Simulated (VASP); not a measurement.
# SiC in VASP: a series of runs

The runs below take SiC through single point, relaxation of the atoms, with PBEsol.

All numbers are computed with VASP 6.6.1; they aren't measurements. Logs are shortened: lines on timing, memory, paths and dates and some standing lists are left out, and cuts for length are marked.

### Step 1. The cell of the first run

The typed cell holds 4 atoms: a = 3.076 Å, b = 3.069 Å, c = 5.048 Å, α = 89.89°, β = 89.71°, γ = 119.78°.

### Step 2. Single point, PBEsol (equal xy, yz and zx engineering shears of +0.5 %)

Input file INCAR:

```
SYSTEM = SiC
PREC     = Accurate       ! precision mode
ENCUT    = 600            ! plane-wave cutoff, eV
EDIFF    = 1E-6           ! SCF threshold, eV
ISMEAR   = 0              ! smearing method
SIGMA    = 0.01           ! smearing width, eV
LREAL    = .FALSE.        ! projectors in reciprocal space
LASPH    = .TRUE.         ! aspherical terms in the spheres
NELM     = 120            ! most SCF steps
ALGO     = Normal         ! electronic algorithm
ISIF     = 2              ! what is computed and relaxed
LWAVE    = .FALSE.        ! write WAVECAR
LCHARG   = .TRUE.         ! write CHGCAR
GGA      = PS             ! functional
LELF     = .TRUE.         ! ELF
LVHAR    = .TRUE.       
NBANDS   = 16             ! bands
GGA_COMPAT= .FALSE.
```

Input file KPOINTS:

```
regular mesh
0
G
  8 8 6
  0 0 0
```

Input file POSCAR:

```
SiC
1.0
    3.0757714184      0.0076894286      0.0076894286
   -1.5312264688      2.6598514703      0.0028145262
    0.0126188426      0.0126188426      5.0475370447
Si C
2 2
Direct
    0.3328510887      0.6663778977      0.0045902337
    0.6663605792      0.3330449420      0.5045876125
    0.3330058785      0.6669621233      0.3804138902
    0.6677824536      0.3336150370      0.8804082635
```

Potentials or basis: VASP PAW PBE potentials, release 64 (Si, C).

On the command line:

```sh
cat potpaw_PBE.64/Si/POTCAR potpaw_PBE.64/C/POTCAR > POTCAR
mpirun -np 1 vasp_std > vasp.out
```

OUTCAR:

```text
SYSTEM = SiC
   PREC = Accurate
   ENCUT = 600
   EDIFF = 1E-6
   ISMEAR = 0
   LREAL = .FALSE.
   LASPH = .TRUE.
   NELM = 120
   ISIF = 2
   GGA = PS

 ion  position               nearest neighbor table
   1  0.333  0.666  0.005-   4 1.88   4 1.88   4 1.89   3 1.90   2 3.08   2 3.08   2 3.08   2 3.09
                             2 3.09   2 3.10
   2  0.666  0.333  0.505-   3 1.88   3 1.88   3 1.88   4 1.90   1 3.08   1 3.08   1 3.08   1 3.09
                             1 3.09   1 3.10
   3  0.333  0.667  0.380-   2 1.88   2 1.88   2 1.88   1 1.90
   4  0.668  0.334  0.880-   1 1.88   1 1.88   1 1.89   2 1.90

  LATTYP: Found a triclinic cell.
 ALAT       =     3.0824509537
 B/A-ratio  =     0.9956738721
 C/A-ratio  =     1.6375178933
 COS(alpha) =     0.0018363769
 COS(beta)  =     0.0068238030
 COS(gamma) =     0.5000046992

  Lattice vectors:

 A1 = (   1.5445449496,   2.6675408989,   0.0105039548)
 A2 = (  -1.5312264688,   2.6598514703,   0.0028145262)
 A3 = (   0.0126188426,   0.0126188426,   5.0475370447)

Analysis of symmetry for initial positions (statically):
=====================================================================
 Subroutine PRICEL returns:
 Original cell was already a primitive cell.

 Routine SETGRP: Setting up the symmetry group for a
 triclinic supercell.

 Subroutine GETGRP returns: Found  1 space group operations
 (whereof  1 operations were pure point group operations)
 out of a pool of  2 trial point group operations.

The static configuration has the point symmetry C_1 .

Analysis of symmetry for dynamics (positions and initial velocities):
=====================================================================
 Subroutine PRICEL returns:
 Original cell was already a primitive cell.

 Routine SETGRP: Setting up the symmetry group for a
 triclinic supercell.

 Subroutine GETGRP returns: Found  1 space group operations
 (whereof  1 operations were pure point group operations)
 out of a pool of  2 trial point group operations.

The dynamic configuration has the point symmetry C_1 .

 Subroutine INISYM returns: Found  1 space group operations
 (whereof  1 operations are pure point group operations),
 and found     1 'primitive' translations

----------------------------------------------------------------------------------------

                                     Primitive cell

  volume of cell :      41.3533

  direct lattice vectors                    reciprocal lattice vectors
     3.075771418  0.007689429  0.007689429     0.324657635  0.186900648 -0.001278896
    -1.531226469  2.659851470  0.002814526    -0.000936217  0.375422871 -0.000936217
     0.012618843  0.012618843  5.047537045    -0.000494062 -0.000494062  0.198118896
[... 90 lines left out ...]
   EDIFFG = 0.1E-04   stopping-criterion for IOM
   NSW    =      0    number of steps for IOM
   IBRION =     -1    ionic relax: 0-MD 1-quasi-New 2-CG
   NFREE  =      0    steps in history (QN), initial steepest desc. (CG)
   ISIF   =      2    stress and relaxation
   ISYM   =      2    0-nonsym 1-usesym 2-fastsym
   POTIM  = 0.5000    time-step for ionic-motion
   TEBEG  =    0.0;   TEEND  =   0.0 temperature during run
   PSTRESS=    0.0 pullay stress
   NELECT =      16.0000    total number of electrons
   NUPDOWN=      -1.0000    fix difference up-down
   EMIN   =  10.00;   EMAX   =-10.00  energy-range for DOS
   EFERMI =   0.00;   METHOD = LEGACY
   ISMEAR =     0;   SIGMA  =   0.01  broadening in eV -4-tet -1-fermi 0-gaus
   EFERMI_NEDOS =   21; number of points for ismear=-14 and -15
   IALGO  =     38    algorithm
   IMIX   =      4    mixing-type and parameters
     AMIX     =   0.40;   BMIX     =  1.00
     AMIX_MAG =   1.60;   BMIX_MAG =  1.00
  volume/ion in A,a.u.               =      10.34        69.77
  Fermi-wavevector in a.u.,A,eV,Ry     =   1.192920  2.254293 19.361893  1.423059
  Thomas-Fermi vector in A             =   2.328947
   LORBIT       =      0    0 simple, 1 ext, 2 COOP (PROOUT), +10 PAW based schemes
   GGA     = PS    functional components
   LHFCALC =     F    Hartree Fock is set to
   AEXX    =    0.0000 exact exchange contribution
   IVDW    =     0    specifies the selected vdW correction
   LEPSILON=     F    determine dielectric tensor
   LRPA    =     F    only Hartree local field effects (RPA)
 non-spin polarized calculation
 Gauss-broadening in eV      SIGMA  =   0.01
  energy-cutoff  :      600.00
  volume of cell :       41.35
 maximum number of plane-waves:      1395
 NGX is ok and might be reduce to    28

 number of electron      16.0000000 magnetization

 Free energy of the ion-electron system (eV)
  ---------------------------------------------------
  ext. energy  EPLUGINS =         0.00000000
  ---------------------------------------------------
  free energy    TOTEN  =       -31.82155528 eV

  energy without entropy =      -31.82155528  energy(sigma->0) =      -31.82155528

 E-fermi :   8.2752     XC(G=0): -11.5003

 val. band max:        8.2335386134   @ k =   0.0000   0.0000   0.0000
 cond. band min:      10.5755208890   @ k =   0.3750   0.3750   0.0000
 fundamental gap:      2.3419822756
 Fermi energy:         8.2752087971

 k-point     1 :       0.0000    0.0000    0.0000
  band No.  band energies     occupation
      1      -7.3805      2.00000
      2      -3.7751      2.00000
      3      -0.5527      2.00000
      4       6.8606      2.00000
      5       6.9180      2.00000
      6       8.0911      2.00000
[... 433 lines left out ...]
      3       1.1623      2.00000
      4       2.0795      2.00000
      5       2.1900      2.00000
      6       3.6195      2.00000
[... 8 lines left out ...]
     15      19.6791      0.00000
     16      20.0148      0.00000

 [... further k-points ...]
[... 5 lines left out ...]
  --------------------------------------------------------------------------------------
  -------------------------------------------------------------------------------------
  Total        0.0674145      0.0698013      0.0591910     -0.2559822     -0.1951407     -0.1951372
  in kB        2.6118852      2.7043570      2.2932758     -9.9176837     -7.5604615     -7.5603267
  external PRESSURE =       2.5365060 kB  Pullay stress =       0.0000000 kB

 VOLUME and BASIS-vectors are now :
 -----------------------------------------------------------------------------
  energy-cutoff  :      600.00
  volume of cell :       41.35
      direct lattice vectors                 reciprocal lattice vectors
     3.075771418  0.007689429  0.007689429     0.324657635  0.186900648 -0.001278896
    -1.531226469  2.659851470  0.002814526    -0.000936217  0.375422871 -0.000936217
     0.012618843  0.012618843  5.047537045    -0.000494062 -0.000494062  0.198118896

 POSITION                                       TOTAL-FORCE (eV/Angst)
 -----------------------------------------------------------------------------------
      0.00346      1.77508      0.02760        -0.000358     -0.000069      0.000735
      1.54597      0.89734      2.55299         0.000058     -0.000224      0.000925
      0.00778      1.78138      1.92459        -0.000468      0.000138     -0.000811
      1.55422      0.90361      4.44997         0.000767      0.000155     -0.000849
 -----------------------------------------------------------------------------------
    total drift:                                0.000028      0.000030     -0.000180

  FREE ENERGIE OF THE ION-ELECTRON SYSTEM (eV)
  ---------------------------------------------------
  free  energy   TOTEN  =       -31.8215552789 eV

  energy  without entropy=      -31.8215552789  energy(sigma->0) =      -31.82155528
```

OSZICAR:

```text
N       E                     dE             d eps       ncg     rms          rms(c)
DAV:   1     0.286372425871E+02    0.28637E+02   -0.78255E+03  6272   0.101E+03
DAV:   2    -0.326072340482E+02   -0.61244E+02   -0.55390E+02  8840   0.166E+02
DAV:   3    -0.354116229380E+02   -0.28044E+01   -0.27903E+01  8416   0.325E+01
DAV:   4    -0.354326355911E+02   -0.21013E-01   -0.21010E-01  7440   0.344E+00
DAV:   5    -0.354328355980E+02   -0.20001E-03   -0.20000E-03  8432   0.319E-01    0.124E+01
DAV:   6    -0.319561041225E+02    0.34767E+01   -0.59845E+00  8000   0.150E+01    0.567E+00
DAV:   7    -0.318537790604E+02    0.10233E+00   -0.10589E+00  9080   0.597E+00    0.240E+00
DAV:   8    -0.318249597275E+02    0.28819E-01   -0.54902E-02  7336   0.143E+00    0.587E-01
DAV:   9    -0.318214029514E+02    0.35568E-02   -0.70377E-03  8088   0.564E-01    0.112E-01
DAV:  10    -0.318215489640E+02   -0.14601E-03   -0.69458E-04  7456   0.156E-01    0.528E-02
DAV:  11    -0.318215550034E+02   -0.60395E-05   -0.36794E-05  8104   0.446E-02    0.114E-02
DAV:  12    -0.318215552789E+02   -0.27543E-06   -0.34124E-06  7912   0.117E-02
   1 F= -.31821555E+02 E0= -.31821555E+02  d E =-.422655E-12
```

stdout:

```text
POSCAR found type information on POSCAR SiC
 POSCAR found :  2 types and       4 ions
 scaLAPACK will be used
 -----------------------------------------------------------------------------
|                                                                             |
|                                                                             |
|     You enforced a specific xc type in the INCAR file but a different       |
|     I HOPE YOU KNOW WHAT YOU ARE DOING!                                     |
|                                                                             |
 -----------------------------------------------------------------------------

 LDA part: xc-table for (Slater+PW92), standard interpolation
 POSCAR, INCAR and KPOINTS ok, starting setup
 FFT: planning ... GRIDC
 FFT: planning ... GRID_SOFT
 FFT: planning ... GRID
 WAVECAR not read
 entering main loop
```

Run time: 2.9 min. Hardware: 1 thread of Intel Xeon 8259CL, shared host; peak memory 0.27 GiB.

Results:

```yaml
Free_energy: -31.8216 eV
Pressure: 0.3 GPa
Band_gap_on_the_k_mesh: 2.34 eV (least direct gap 3.83 eV)
```

Stress tensor (GPa, compression positive):
```
 0.26 -0.99 -0.76
-0.99  0.27 -0.76
-0.76 -0.76  0.23
```

Levels at points of the mesh, in eV from the valence-band top:
| k point | band 6 | band 7 | band 8 | band 9 | band 10 | band 11 |
| --- | --- | --- | --- | --- | --- | --- |
| (0.00, 0.00, 0.00) | -0.14 | -0.04 | 0.00 | 4.72 | 6.13 | 6.54 |
| (0.50, 0.00, 0.00) | -3.38 | -3.32 | -1.18 | 2.69 | 4.12 | 6.83 |
| (0.00, 0.50, 0.00) | -3.38 | -3.35 | -1.22 | 2.63 | 4.10 | 6.76 |
| (0.50, 0.50, 0.00) | -3.41 | -3.35 | -1.26 | 2.58 | 4.08 | 6.69 |
| (0.00, 0.00, 0.50) | -0.76 | -0.72 | -0.70 | 5.80 | 5.81 | 7.20 |
| (0.50, 0.00, 0.50) | -2.44 | -2.42 | -2.32 | 3.14 | 3.20 | 5.09 |
| (0.00, 0.50, 0.50) | -2.48 | -2.40 | -2.33 | 3.13 | 3.17 | 5.09 |
| (0.50, 0.50, 0.50) | -2.52 | -2.37 | -2.35 | 3.12 | 3.13 | 5.10 |

Caveat: the cell differs from its parent crystal (equal xy, yz and zx engineering shears of +0.5 %); the PAW data sets were made with another functional, which shifts forces and pressure a little. A k mesh can miss the band edges.

[end of part 1 of 3]
